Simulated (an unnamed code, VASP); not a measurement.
**Li5Be: VASP beside the unnamed code**

```
Li Be
1.0
     4.85037    0.00000    0.00000
    -2.42518    4.20054    0.00000
     0.00000    0.00000   24.95040
Li Be
5 1
Direct
  0.16667 0.33333 0.40129
  0.50000 0.00000 0.44464
  0.16667 0.33333 0.52105
  0.50000 0.00000 0.55536
  0.83333 0.66667 0.59871
  0.83333 0.66667 0.47895
```

Alike in both runs: task single point; functional PBEsol; k mesh 8 × 8 × 1; occupations fermi-dirac, width 0.08 eV; no spin polarisation.

```csv
,VASP,unnamed code
version,VASP 6.6.1,unnamed code
potentials or method,"VASP PAW PBE potentials, release 64 (Li_sv, Be)","PAW with the unnamed code's default frozen-core files, scalar-relativistic"
plane-wave cutoff (eV),520,420
valence electrons in the cell,17,17
```

|  | VASP | unnamed code | unnamed code less VASP |
| --- | --- | --- | --- |
| rms of the force components (eV/Å) | 0.158 | 0.159 | +0.0007 |

VASP's potentials were made for PBE, not for PBEsol. With one functional, cell and mesh, what is left measures potentials, basis and numerics.

Noted on VASP's run: the cutoff is under 1.25 times that of the potentials, so the pressure is a little rough.

Run times:

- unnamed code: 7.7 s of wall time on 2 threads of an Arm Neoverse N1, started by `dft run input.yaml --threads 2 --pin off --max-ram 4096MiB --backend cpu --events-out ev --progress --plain --runs-dir out`.

Each run was timed once on a shared host, so it is rough. A run may also have computed things that aren't shown. The unnamed code was a development build. These times show the scale of the cost.
